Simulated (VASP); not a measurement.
A run of VASP 6.6.1:

The input POSCAR:

```
CsAgCl3
1.0
    0.0000000000      7.3123970000      0.0000000000
    7.3123970000      0.0000000000      0.0000000000
    3.6561990000      3.6561990000     -5.4795140000
Cl Cs Ag
6 2 2
Direct
    0.2164000000      0.2164000000      0.0000000000
    0.2164000000      0.7836000000      0.0000000000
    0.7836000000      0.7836000000      0.0000000000
    0.7836000000      0.2164000000      0.0000000000
    0.2904000000      0.2904000000      0.4192000000
    0.7096000000      0.7096000000      0.5808000000
    0.7500000000      0.2500000000      0.5000000000
    0.2500000000      0.7500000000      0.5000000000
    0.5000000000      0.5000000000      0.0000000000
    0.0000000000      0.0000000000      0.0000000000
```

The input INCAR.step1:

```
PREC = Accurate
ENCUT = 520
ISMEAR = 0
SIGMA = 0.054
LREAL = F
LASPH = T
NELM = 100
NBANDS = 52
GGA = PE
ALGO = Normal
EDIFF = 1E-4
LWAVE = T
LCHARG = F
```

File INCAR.step2:

```
PREC = Accurate
ENCUT = 520
EDIFF = 1E-6
ISMEAR = 0
SIGMA = 0.054
LREAL = F
LASPH = T
NELM = 100
ALGO = Normal
ISIF = 2
LWAVE = F
LCHARG = F
METAGGA = R2SCAN
LMIXTAU = T
NBANDS = 52
ISTART = 1
```

Contents of KPOINTS:

```
Automatic mesh
0
Gamma
  5 5 5
```

Potentials or basis: VASP PAW PBE potentials, release 64 (Cl, Cs_sv, Ag).

Run with:

```console
$ cat potpaw_PBE.64/Cl/POTCAR potpaw_PBE.64/Cs_sv/POTCAR potpaw_PBE.64/Ag/POTCAR > POTCAR
$ cp INCAR.step1 INCAR
$ mpirun -np 1 vasp_std > vasp.out
$ cp INCAR.step2 INCAR
$ mpirun -np 1 vasp_std > vasp.out
```

Hardware: 1 thread of Intel(R) Xeon(R) Platinum 8488C (Sapphire Rapids), on a shared host.

**Question.** Estimate the wall time of this run.

**Answer.** Run time: 17 min on 1 thread of Intel(R) Xeon(R) Platinum 8488C (Sapphire Rapids), on a shared host, peak memory 0.55 GiB. Counts: k points 18.
